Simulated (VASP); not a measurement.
# Cd7S8 (a cell with a defect) in VASP: a series of runs

The runs below take Cd7S8 (a cell with a defect) through single point, with PBEsol.

Program: VASP 6.6.1. These are calculated values, not measurements. Logs are shortened: lines on timing, memory, paths and dates and some standing lists are left out, and cuts for length are marked.

## 1. The cell of the first run

The cell holds a defect, 15 atoms: a = 8.237 Å, b = 8.237 Å, c = 8.237 Å, α = 60.00°, β = 60.00°, γ = 60.00°.

## 2. Single point, PBEsol (atoms taken out, then relaxed in part)

INCAR

```
PREC     = Accurate       # precision mode
ENCUT    = 520            # plane-wave cutoff, eV
EDIFF    = 1E-6           # SCF threshold, eV
ISMEAR   = 0              # smearing method
SIGMA    = 0.05           # smearing width, eV
LREAL    = Auto         
LASPH    = T              # aspherical terms in the spheres
NELM     = 60             # most SCF steps
ALGO     = Normal         # electronic algorithm
ISIF     = 2              # what is computed and relaxed
LWAVE    = F              # write WAVECAR
LCHARG   = F              # write CHGCAR
GGA      = PS             # functional
NBANDS   = 79             # bands
NELECT   = 134.0
```

KPOINTS

```
regular mesh
0
Gamma
  4 4 4
```

POSCAR

```
Cd7S8
1.0
   -5.8241960529      5.8241960529      0.0000000000
   -5.8241960529      0.0000000000      5.8241960529
    0.0000000000      5.8241960529      5.8241960529
Cd S
7 8
Direct
   -0.0120324850      0.5120324850      0.0120324850
    0.5120324850     -0.0120324850      0.0120324850
    0.5120324850      0.5120324850      0.4879675150
   -0.0120324850     -0.0120324850      0.0120324850
   -0.0120324850      0.5120324850      0.4879675150
    0.5120324850     -0.0120324850      0.4879675150
    0.0000000000      0.0000000000      0.5000000000
    0.6186219532      0.6186219532      0.1186219532
    0.1441341404      0.6186219532      0.1186219532
    0.6186219532      0.1441341404      0.1186219532
    0.6186219532      0.6186219532      0.6441341404
    0.1260614125      0.1260614125      0.1218157625
    0.1260614125      0.6218157625      0.6260614125
    0.6218157625      0.1260614125      0.6260614125
    0.1260614125      0.1260614125      0.6260614125
```

Potentials or basis: VASP PAW PBE potentials, release 64 (Cd, S).

Launch:

```bash
$ cat potpaw_PBE.64/Cd/POTCAR potpaw_PBE.64/S/POTCAR > POTCAR
$ mpirun -np 1 vasp_std > vasp.out
```

OUTCAR:

```text
PREC = Accurate
   ENCUT = 520
   EDIFF = 1E-6
   ISMEAR = 0
   LREAL = Auto
   LASPH = T
   NELM = 60
   ISIF = 2
   GGA = PS
   NELECT = 134.0

 ion  position               nearest neighbor table
   1  0.988  0.512  0.012-   9 2.50   8 2.50  12 2.60  13 2.60
   2  0.512  0.988  0.012-  10 2.50   8 2.50  14 2.60  12 2.60
   3  0.512  0.512  0.488-  11 2.50   8 2.50  14 2.60  13 2.60
   4  0.988  0.988  0.012-   9 2.50  10 2.50  15 2.60  12 2.60
   5  0.988  0.512  0.488-   9 2.50  11 2.50  15 2.60  13 2.60
   6  0.512  0.988  0.488-  10 2.50  11 2.50  14 2.60  15 2.60
   7  0.000  0.000  0.500-  12 2.54  13 2.54  14 2.54  15 2.54
   8  0.619  0.619  0.119-   1 2.50   2 2.50   3 2.50
   9  0.144  0.619  0.119-   1 2.50   4 2.50   5 2.50
  10  0.619  0.144  0.119-   2 2.50   4 2.50   6 2.50
  11  0.619  0.619  0.644-   3 2.50   5 2.50   6 2.50
  12  0.126  0.126  0.122-   7 2.54   2 2.60   4 2.60   1 2.60
  13  0.126  0.622  0.626-   7 2.54   3 2.60   5 2.60   1 2.60
  14  0.622  0.126  0.626-   7 2.54   3 2.60   2 2.60   6 2.60
  15  0.126  0.126  0.626-   7 2.54   5 2.60   4 2.60   6 2.60

  LATTYP: Found a face centered cubic cell.
 ALAT       =    11.6483921058

  Lattice vectors:

 A1 = (  -5.8241960529,   5.8241960529,   0.0000000000)
 A2 = (  -5.8241960529,   0.0000000000,   5.8241960529)
 A3 = (   0.0000000000,   5.8241960529,   5.8241960529)

Analysis of symmetry for initial positions (statically):
=====================================================================
 Subroutine PRICEL returns:
 Original cell was already a primitive cell.

 Routine SETGRP: Setting up the symmetry group for a
 face centered cubic supercell.

 Subroutine GETGRP returns: Found 24 space group operations
 (whereof  4 operations were pure point group operations)
 out of a pool of 48 trial point group operations.

The static configuration has the point symmetry C_2v.
 The point group associated with its full space group is T_d .

Analysis of symmetry for dynamics (positions and initial velocities):
=====================================================================
 Subroutine PRICEL returns:
 Original cell was already a primitive cell.

 Routine SETGRP: Setting up the symmetry group for a
 face centered cubic supercell.

 Subroutine GETGRP returns: Found 24 space group operations
 (whereof  4 operations were pure point group operations)
 out of a pool of 48 trial point group operations.

The dynamic configuration has the point symmetry C_2v.
 The point group associated with its full space group is T_d .

 Subroutine INISYM returns: Found 24 space group operations
 (whereof  4 operations are pure point group operations),
 and found     1 'primitive' translations

----------------------------------------------------------------------------------------

                                     Primitive cell

  volume of cell :     395.1281

  direct lattice vectors                    reciprocal lattice vectors
    -5.824196053  5.824196053  0.000000000    -0.085848758  0.085848758 -0.085848758
    -5.824196053  0.000000000  5.824196053    -0.085848758 -0.085848758  0.085848758
     0.000000000  5.824196053  5.824196053     0.085848758  0.085848758  0.085848758

  length of vectors
     8.236657048  8.236657048  8.236657048     0.148694411  0.148694411  0.148694411

  position of ions in fractional coordinates (direct lattice)
     0.987967515  0.512032485  0.012032485
     0.512032485  0.987967515  0.012032485
     0.512032485  0.512032485  0.487967515
     0.987967515  0.987967515  0.012032485
     0.987967515  0.512032485  0.487967515
     0.512032485  0.987967515  0.487967515
     0.000000000  0.000000000  0.500000000
     0.618621953  0.618621953  0.118621953
     0.144134140  0.618621953  0.118621953
     0.618621953  0.144134140  0.118621953
     0.618621953  0.618621953  0.644134140
     0.126061413  0.126061413  0.121815762
     0.126061413  0.621815762  0.626061413
     0.621815762  0.126061413  0.626061413
     0.126061413  0.126061413  0.626061413

  ion indices of the primitive-cell ions
   primitive index   ion index
                 1           1
                 2           2
                 3           3
                 4           4
                 5           5
                 6           6
                 7           7
                 8           8
                 9           9
                10          10
                11          11
                12          12
                13          13
                14          14
                15          15

----------------------------------------------------------------------------------------

 KPOINTS: regular mesh

Automatic generation of k-mesh.
 Grid dimensions read from file:
 generate k-points for:    4    4    4

 Generating k-lattice:

  Cartesian coordinates                     Fractional coordinates (reciprocal lattice)
    -0.021462190  0.021462190 -0.021462190     0.250000000  0.000000000  0.000000000
    -0.021462190 -0.021462190  0.021462190     0.000000000  0.250000000  0.000000000
     0.021462190  0.021462190  0.021462190     0.000000000  0.000000000  0.250000000

  Length of vectors
     0.037173603  0.037173603  0.037173603

  Shift w.r.t. Gamma in fractional coordinates (k-lattice)
     0.000000000  0.000000000  0.000000000

 Subroutine IBZKPT returns following result:
 ===========================================

 Found      8 irreducible k-points:

 Following reciprocal coordinates:
            Coordinates               Weight
  0.000000  0.000000  0.000000      1.000000
  0.250000  0.000000  0.000000      8.000000
  0.500000  0.000000  0.000000      4.000000
  0.250000  0.250000  0.000000      6.000000
  0.500000  0.250000  0.000000     24.000000
 -0.250000  0.250000  0.000000     12.000000
  0.500000  0.500000  0.000000      3.000000
 -0.250000  0.500000  0.250000      6.000000
   k-points           NKPTS =      8   k-points in BZ     NKDIM =      8   number of bands    NBANDS=     79
   number of dos      NEDOS =    301   number of ions     NIONS =     15
   total plane-waves  NPLWV = 262144
   dimension x,y,z NGX =    64 NGY =   64 NGZ =   64
   dimension x,y,z NGXF=   128 NGYF=  128 NGZF=  128
   ions per type =               7   8
   NGX,Y,Z   is equivalent  to a cutoff of  12.92, 12.92, 12.92 a.u.
   NGXF,Y,Z  is equivalent  to a cutoff of  25.84, 25.84, 25.84 a.u.
 SYSTEM =  unknown system
   PREC   = accura    normal or accurate (medium, high low for compatibility)
   ISTART =      0    job   : 0-new  1-cont  2-samecut
   ICHARG =      2    charge: 1-file 2-atom 10-const
   ISPIN  =      1    spin polarized calculation?
   LNONCOLLINEAR =      F non collinear calculations
   LSORBIT =      F    spin-orbit coupling
   LASPH  =      T    aspherical Exc in radial PAW
   ENCUT  =  520.0 eV  38.22 Ry    6.18 a.u.  15.31 15.31 15.31*2*pi/ulx,y,z
   NELM   =     60;   NELMIN=  2; NELMDL= -5     # of ELM steps
   EDIFF  = 0.1E-05   stopping-criterion for ELM
   LREAL  =      T    real-space projection
   EDIFFG = 0.1E-04   stopping-criterion for IOM
   NSW    =      0    number of steps for IOM
[... 5 lines left out ...]
   TEBEG  =    0.0;   TEEND  =   0.0 temperature during run
   PSTRESS=    0.0 pullay stress
   NELECT =     134.0000    total number of electrons
   NUPDOWN=      -1.0000    fix difference up-down
   EMIN   =  10.00;   EMAX   =-10.00  energy-range for DOS
   EFERMI =   0.00;   METHOD = LEGACY
   ISMEAR =     0;   SIGMA  =   0.05  broadening in eV -4-tet -1-fermi 0-gaus
   EFERMI_NEDOS =   21; number of points for ismear=-14 and -15
   IALGO  =     38    algorithm
   IMIX   =      4    mixing-type and parameters
     AMIX     =   0.40;   BMIX     =  1.00
     AMIX_MAG =   1.60;   BMIX_MAG =  1.00
  volume/ion in A,a.u.               =      26.34       177.76
  Fermi-wavevector in a.u.,A,eV,Ry     =   1.141643  2.157393 17.733147  1.303350
  Thomas-Fermi vector in A             =   2.278343
   LORBIT       =      0    0 simple, 1 ext, 2 COOP (PROOUT), +10 PAW based schemes
   GGA     = PS    functional components
   LHFCALC =     F    Hartree Fock is set to
   AEXX    =    0.0000 exact exchange contribution
   IVDW    =     0    specifies the selected vdW correction
   LEPSILON=     F    determine dielectric tensor
   LRPA    =     F    only Hartree local field effects (RPA)
 non-spin polarized calculation
 Gauss-broadening in eV      SIGMA  =   0.05
  energy-cutoff  :      520.00
  volume of cell :      395.13
 maximum number of plane-waves:     10777
 NGX is ok and might be reduce to    64

 number of electron     133.9999984 magnetization

 Free energy of the ion-electron system (eV)
  ---------------------------------------------------
  ext. energy  EPLUGINS =         0.00000000
  ---------------------------------------------------
  free energy    TOTEN  =       -47.80407698 eV

  energy without entropy =      -47.80407698  energy(sigma->0) =      -47.80407698

 E-fermi :   1.2822     XC(G=0):  -9.1792

 val. band max:        1.0312491763   @ k =   0.0000   0.0000   0.0000
 cond. band min:       2.0596957040   @ k =   0.0000   0.0000   0.0000
 fundamental gap:      1.0284465277
 Fermi energy:         1.2822455770

 k-point     1 :       0.0000    0.0000    0.0000
  band No.  band energies     occupation
      1     -11.3900      2.00000
      2     -11.0143      2.00000
      3     -11.0143      2.00000
      4     -11.0143      2.00000
      5     -10.7617      2.00000
      6     -10.5390      2.00000
[... 71 lines left out ...]
     78       6.4125      0.00000
     79       7.3496      0.00000
[... 572 lines left out ...]
     78       6.0601      0.00000
     79       6.3618      0.00000

------------------------ aborting loop because EDIFF is reached ----------------------------------------

  FORCE on cell =-STRESS in cart. coord.  units (eV):
  Direction    XX          YY          ZZ          XY          YZ          ZX
  --------------------------------------------------------------------------------------
  -------------------------------------------------------------------------------------
  Total        9.9988548      9.9988548      9.9988548     -0.0000000     -0.0000000      0.0000000
  in kB       40.5436546     40.5436546     40.5436546     -0.0000000     -0.0000000      0.0000000
  external PRESSURE =      40.5436546 kB  Pullay stress =       0.0000000 kB

 VOLUME and BASIS-vectors are now :
 -----------------------------------------------------------------------------
  energy-cutoff  :      520.00
  volume of cell :      395.13
      direct lattice vectors                 reciprocal lattice vectors
    -5.824196053  5.824196053  0.000000000    -0.085848758  0.085848758 -0.085848758
    -5.824196053  0.000000000  5.824196053    -0.085848758 -0.085848758  0.085848758
     0.000000000  5.824196053  5.824196053     0.085848758  0.085848758  0.085848758

 POSITION                                       TOTAL-FORCE (eV/Angst)
 -----------------------------------------------------------------------------------
     -8.73629      5.82420      3.05226         0.000000     -0.000000     -0.000139
     -8.73629      3.05226      5.82420         0.000000     -0.000139     -0.000000
     -5.96436      5.82420      5.82420         0.000139     -0.000000     -0.000000
    -11.50823      5.82420      5.82420        -0.000139     -0.000000     -0.000000
     -8.73629      8.59613      5.82420         0.000000      0.000139     -0.000000
     -8.73629      5.82420      8.59613         0.000000     -0.000000      0.000139
      0.00000      2.91210      2.91210         0.000000     -0.000000     -0.000000
     -7.20595      4.29385      4.29385         0.035678     -0.035678     -0.035678
     -4.44244      1.53034      4.29385        -0.035678      0.035678     -0.035678
     -4.44244      4.29385      1.53034        -0.035678     -0.035678      0.035678
     -7.20595      7.35454      7.35454         0.035678      0.035678      0.035678
     -1.46841      1.44369      1.44369        -0.005662     -0.005662     -0.005662
     -4.35578      4.38051      7.26788         0.005662      0.005662     -0.005662
     -4.35578      7.26788      4.38051         0.005662     -0.005662      0.005662
     -1.46841      4.38051      4.38051        -0.005662      0.005662      0.005662
 -----------------------------------------------------------------------------------
    total drift:                                0.000002     -0.000002     -0.000002

  FREE ENERGIE OF THE ION-ELECTRON SYSTEM (eV)
  ---------------------------------------------------
  free  energy   TOTEN  =       -47.8040769813 eV

  energy  without entropy=      -47.8040769813  energy(sigma->0) =      -47.80407698
```

Run time: 7.8 min. Hardware: 1 thread of AMD EPYC 7R13 (Zen 3), shared host; peak memory 0.58 GiB.

What came out:

```
Free energy   : -47.8041 eV
Largest force : 0.062 eV/Å
```

Forces in eV/Å, atoms in the order of the input:
```
Cd   0.000  0.000  0.000
Cd   0.000  0.000  0.000
Cd   0.000  0.000  0.000
Cd   0.000  0.000  0.000
Cd   0.000  0.000  0.000
Cd   0.000  0.000  0.000
Cd   0.000  0.000  0.000
S    0.036 -0.036 -0.036
S   -0.036  0.036 -0.036
S   -0.036 -0.036  0.036
S    0.036  0.036  0.036
S   -0.006 -0.006 -0.006
S    0.006  0.006 -0.006
S    0.006 -0.006  0.006
S   -0.006  0.006  0.006
```

Caveat: the cell carries a net charge on a neutralising background, which shifts energy and pressure; the cell differs from its parent crystal (atoms taken out, then relaxed in part); the cell is charged against a uniform background, so pressure and absolute levels hang on convention; the PAW data sets were made with another functional, which shifts forces and pressure a little.

(Part 1 of 2 ends here.)
